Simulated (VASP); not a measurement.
## Cs2AgBiBr6: single point with PBE

The system is Cs2AgBiBr6.

```
Cs Ag Bi Br
1.0
     0.00000    5.61610    5.61610
     5.61610    0.00000    5.61610
     5.61610    5.61610    0.00000
Cs Ag Bi Br
2 1 1 6
Cartesian
  2.8081 2.8081 2.8081
  8.4242 8.4242 8.4242
  5.6161 5.6161 5.6161
  0.0000 0.0000 0.0000
  5.6161 2.8142 5.6161
  8.4180 5.6161 5.6161
  5.6161 8.4180 5.6161
  2.8142 5.6161 5.6161
  5.6161 5.6161 2.8142
  5.6161 5.6161 8.4180
```

```json
{
 "Program": "VASP 6.6.1",
 "Task": "single point",
 "Functional": "PBE",
 "Potentials or basis": "VASP PAW PBE potentials, release 64 (Cs_sv, Ag, Bi_d, Br)",
 "Cutoff": "520 eV",
 "k mesh": "4 × 4 × 4",
 "Occupations": "gaussian, width 0.1 eV",
 "Spin": "no spin polarisation",
 "Dipole correction": "no",
 "Further INCAR settings": "ALGO = Normal; EDIFF = 1e-06; NBANDS = 54"
}
```

```
Pressure               : 1.9 GPa
Largest force          : 0.294 eV/Å
Band gap on the k mesh : 1.27 eV (least direct gap 2.47 eV)
```

Forces in eV/Å, atoms in the order of the input:
```
Cs   0.000  0.000  0.000
Cs   0.000  0.000  0.000
Ag   0.000  0.000  0.000
Bi   0.000  0.000  0.000
Br   0.000  0.294  0.000
Br  -0.294  0.000  0.000
Br   0.000 -0.294  0.000
Br   0.294  0.000  0.000
Br   0.000  0.000  0.294
Br   0.000  0.000 -0.294
```

Levels at points of the mesh, in eV from the valence-band top:
```
           k point  band 41  band 42  band 43  band 44  band 45  band 46
(0.00, 0.00, 0.00)    -1.24    -0.70    -0.70     2.31     2.31     2.31
(0.50, 0.00, 0.00)    -1.39    -1.28    -1.28     1.27     3.72     3.72
(0.50, 0.50, 0.00)    -1.26    -0.70     0.00     2.82     2.82     3.20
```

It took 2.2 min on 1 thread of Intel(R) Xeon(R) 6975P-C (Granite Rapids), with other jobs on the host, peak memory 0.6 GiB.

Caveat: spin-orbit coupling is left out, which moves the levels of the heavy elements. A k mesh can miss the band edges.
